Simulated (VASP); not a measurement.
# MnSi7C8: single point with PBEsol+U

MnSi7C8:

```
Mn Si C
1.0
     0.00000    4.35800    4.35800
     4.35800    0.00000    4.35800
     4.35800    4.35800    0.00000
Mn Si C
1 7 8
Direct
  0.00000 0.00000 0.00000
  0.99883 0.99883 0.50117
  0.99883 0.50117 0.99883
  0.99883 0.50117 0.50117
  0.50117 0.99883 0.99883
  0.50117 0.99883 0.50117
  0.50117 0.50117 0.99883
  0.50000 0.50000 0.50000
  0.13041 0.13041 0.13041
  0.13041 0.13041 0.60877
  0.13041 0.60877 0.13041
  0.12525 0.62492 0.62492
  0.60877 0.13041 0.13041
  0.62492 0.12525 0.62492
  0.62492 0.62492 0.12525
  0.62492 0.62492 0.62492
```

```json
{
  "Program": "VASP 6.6.1",
  "Task": "single point",
  "Functional": "PBEsol",
  "Potentials or basis": "VASP PAW PBE potentials, release 64 (Mn_sv, Si, C)",
  "Cutoff": "700 eV",
  "k mesh": "3 × 3 × 3",
  "Occupations": "gaussian, width 0.05 eV",
  "Spin": "collinear spin, ferromagnetic start",
  "Starting moments": "[3.0, 0.0, 0.0, 0.0, 0.0, 0.0, 0.0, 0.0, 0.0, 0.0, 0.0, 0.0, 0.0, 0.0, 0.0, 0.0] μB",
  "Hubbard terms": "Mn d U = 3.5 eV",
  "Dipole correction": "no",
  "Further INCAR settings": "LREAL = Auto; ALGO = Normal; EDIFF = 1e-06; NBANDS = 56"
}
```

The pressure is 4.2 GPa, the largest force is 0.196 eV/Å and the band gap on the k mesh is zero (filled and empty bands overlap). The net moment is 3.00 μB per cell, the site moments are Mn +3.31; Si +0.02, +0.00 (each value once); C -0.12, -0.00 (each value once) μB and the valence electrons inside the program's atomic spheres are Mn 12.99; Si 1.69, 1.68 (each value once); C 2.51, 2.54 (each value once).

Forces in eV/Å, atoms in the order of the input:
```
Mn   0.000  0.000  0.000
Si   0.000  0.000 -0.007
Si   0.000 -0.007  0.000
Si   0.007  0.000  0.000
Si  -0.007  0.000  0.000
Si   0.000  0.007  0.000
Si   0.000  0.000  0.007
Si   0.000  0.000  0.000
C   -0.113 -0.113 -0.113
C    0.113  0.113 -0.113
C    0.113 -0.113  0.113
C    0.001 -0.001 -0.001
C   -0.113  0.113  0.113
C   -0.001  0.001 -0.001
C   -0.001 -0.001  0.001
C    0.001  0.001  0.001
```

Levels at points of the mesh, in eV from the Fermi level:
Spin up:
```
           k point  band 35  band 36  band 37  band 38  band 39  band 40  band 41  band 42  band 43  band 44
(0.00, 0.00, 0.00)    -1.45    -1.06    -1.06    -1.06     0.62     0.62     0.62     2.21     2.21     2.21
```
Spin down:
```tsv
k point	band 33	band 34	band 35	band 36	band 37	band 38	band 39	band 40
(0.00, 0.00, 0.00)	-1.77	-0.99	-0.99	-0.99	0.74	0.74	0.74	2.02
```

Eigenvalues of the final occupation matrices:
```csv
site,spin,trace,eigenvalues
site 1 d,1,4.00,0.74 0.74 0.74 0.89 0.89
site 1 d,2,0.70,0.04 0.04 0.21 0.21 0.21
```

Run time: 8.7 min on 1 thread of Intel(R) Xeon(R) Platinum 8259CL CPU @ 2.50GHz (Skylake/Cascade Lake) (shared host), peak memory 0.53 GiB.

Caveat: the k points lie up to 0.42 Å⁻¹ apart, too coarse for converged energies and pressures of a metal; the PAW data sets were made with another functional, which shifts forces and pressure a little; the U is typed as a test and isn't derived for this compound. The state reached can hang on the start; a lower one may exist.
